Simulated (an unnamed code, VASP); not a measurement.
## AlN in VASP and in the unnamed code

INCAR

```
  PREC = Accurate
  ENCUT = 520
  EDIFF = 1E-7
  ISMEAR = 0
  SIGMA = 0.05
  LREAL = F
  LASPH = T
  NELM = 100
  ALGO = Normal
  ISIF = 2
  LWAVE = F
  LCHARG = F
  LDIPOL = T
  IDIPOL = 3
  DIPOL = 0.5 0.5 0.500
  GGA = PE
  NBANDS = 36
```

The input KPOINTS:

```
regular mesh
0
Gamma
  9 9 1
```

File POSCAR:

```
AlN
1.0
    3.1302395629      0.0000000000      0.0000000000
   -1.5651197815      2.7108669814      0.0000000000
    0.0000000000      0.0000000000     28.1393661353
N Al
6 6
Direct
    0.3333333333      0.6666666667      0.2665305240
    0.6666666667      0.3333333333      0.3556935071
    0.3333333333      0.6666666667      0.4448564902
    0.6666666667      0.3333333333      0.5340194733
    0.3333333333      0.6666666667      0.6231824564
    0.6666666667      0.3333333333      0.7123454395
    0.6666666667      0.3333333333      0.2876545605
    0.3333333333      0.6666666667      0.3768175436
    0.6666666667      0.3333333333      0.4659805267
    0.3333333333      0.6666666667      0.5551435098
    0.6666666667      0.3333333333      0.6443064929
    0.3333333333      0.6666666667      0.7334694760
```

Input for the unnamed code:

```yaml
crystal:
  lattice:
    - [3.1302395629, 0.0, 0.0]
    - [-1.5651197815, 2.7108669814, 0.0]
    - [0.0, 0.0, 28.1393661353]
  atoms:
    - { symbol: "N", position: [0.3333333333, 0.6666666667, 0.266530524] }
    - { symbol: Al, position: [0.6666666667, 0.3333333333, 0.2876545605] }
    - { symbol: "N", position: [0.6666666667, 0.3333333333, 0.3556935071] }
    - { symbol: Al, position: [0.3333333333, 0.6666666667, 0.3768175436] }
    - { symbol: "N", position: [0.3333333333, 0.6666666667, 0.4448564902] }
    - { symbol: Al, position: [0.6666666667, 0.3333333333, 0.4659805267] }
    - { symbol: "N", position: [0.6666666667, 0.3333333333, 0.5340194733] }
    - { symbol: Al, position: [0.3333333333, 0.6666666667, 0.5551435098] }
    - { symbol: "N", position: [0.3333333333, 0.6666666667, 0.6231824564] }
    - { symbol: Al, position: [0.6666666667, 0.3333333333, 0.6443064929] }
    - { symbol: "N", position: [0.6666666667, 0.3333333333, 0.7123454395] }
    - { symbol: Al, position: [0.3333333333, 0.6666666667, 0.733469476] }
  periodic: [true, true, false]
basis:
  ecutwfc: 420
kpoints:
  mp_grid: { grid: [9, 9, 1] }
hamiltonian:
  xc: pbe
scf:
  occupations: { method: gaussian, width: 0.05 }
output:
  forces: true
  stress: true
  eigenvalues: true
```

Alike in both runs: task single point; functional PBE; k mesh 9 × 9 × 1; occupations gaussian, width 0.05 eV; no spin polarisation.

|  | VASP | unnamed code |
| --- | --- | --- |
| version | VASP 6.6.1 | unnamed code |
| potentials or method | VASP PAW PBE potentials, release 64 (N, Al) | scalar-relativistic, plane waves, PAW |
| plane-wave cutoff (eV) | 520 | 420 |
| valence electrons in the cell | 48 | 48 |

```csv
,VASP,unnamed code,unnamed code less VASP
gap on the k mesh at the Fermi level (eV),none,none,-
rms of the force components (eV/Å),0.574,0.574,+0.0002
```

A gap of «none» marks a metal or a gap that the smearing closes. With one functional, cell and mesh, what is left measures potentials, basis and numerics. The unnamed code's warnings: slab cell height set.

Time and hardware:

|  | VASP | unnamed code |
| --- | --- | --- |
| wall time | not given | 13 s |
| run on | 1 core | 1 thread |
| processor | AMD EPYC 9R45 (Zen 5) | virtual AMD Turin (Zen 5) |
| launch command | `mpirun -np 1 vasp_std > vasp.out` | `dft run input.yaml --threads 1 --pin off --max-ram 2560MiB --backend cpu --events-out ev --progress --plain --runs-dir out` |

Each time is that of a single run on a shared host, so it is rough. A run may also have computed things that aren't shown. The unnamed code was a development build. These times show the scale of the cost.
